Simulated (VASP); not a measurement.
GaH:

```
CELL_PARAMETERS angstrom
2.26751 0.00000 0.00000
-1.13376 1.96372 0.00000
0.00000 0.00000 7.13072
ATOMIC_POSITIONS crystal
Ga 0.00000 0.00000 0.50000
H 0.00000 0.00000 0.00000
```

The cell was generated, and may not be a known phase.

```yaml
Program: VASP 6.6.1
Task: relaxation of cell and atoms
Functional: PBE
Potentials_or_basis: VASP PAW PBE potentials, release 64 (Ga_d, H)
Cutoff: 600 eV
k_mesh: 7 × 7 × 2
Occupations: gaussian, width 0.15 eV
Spin: no spin polarisation
```

At the start: pressure 21.3 GPa; volume 15.88 Å³/atom.

Question: How do energy, volume and symmetry change on relaxing?

Answer: Over 22 steps the energy falls by 1655.0 meV/atom and the volume is 12.86 Å³/atom (-19.0 %); space group P6/mmm (No. 191, to 0.1 Å) before and after.

The path:
```
step  energy change (eV)  largest force (eV/Å)  pressure (GPa)  volume (Å³)
   1              0.0000                0.0000           21.35        31.75
   2             -0.8335                0.0000           -0.83        42.13
   3             -0.8355                0.0000           -1.32        42.58
   4             -0.8672                0.0000           -1.44        41.53
   5             -1.0457                0.0000           -2.36        38.34
   6             -1.6810                0.0000           -4.18        31.84
   7             -2.4842                0.0000           42.19        18.31
   8             -2.2377                0.0000           -3.83        27.98
   9             -2.9173                0.0000            4.25        23.19
  10             -3.0728                0.0000           14.51        20.76
  11             -3.0795                0.0000           15.45        20.66
  12             -3.0806                0.0000           16.12        20.59
  13             -3.0925                0.0000           15.49        20.70
  14             -3.1257                0.0000           13.79        21.03
  15             -3.1821                0.0000           10.74        21.70
  16             -3.2595                0.0000            5.76        23.09
  17             -3.3078                0.0000           -0.77        26.01
  18             -3.3080                0.0000           -0.70        25.90
  19             -3.3079                0.0000           -0.17        25.61
  20             -3.3081                0.0000           -0.53        25.78
  21             -3.3094                0.0000           -0.24        25.76
  22             -3.3101                0.0000            0.10        25.73
```

Final structure:
```
CELL_PARAMETERS angstrom
2.98702 0.00000 0.00000
-1.49351 2.58684 0.00000
0.00000 0.00000 3.32927
ATOMIC_POSITIONS crystal
Ga 0.00000 0.00000 0.50000
H 0.00000 0.00000 0.00000
```

Caveat: the k points lie up to 0.94 Å⁻¹ apart in the final cell, too coarse for converged energies and pressures of a metal; the volume moved by over 15 % at a fixed basis, so the end points are rough.

Cost: the PBE cell relaxation behind this (2 atoms in its input) took 3.5 min on one MPI rank of Intel Xeon 8259CL. Launch command: `mpirun -np 1 vasp_std > vasp.out`. The host was shared with other jobs, which can slow a run.
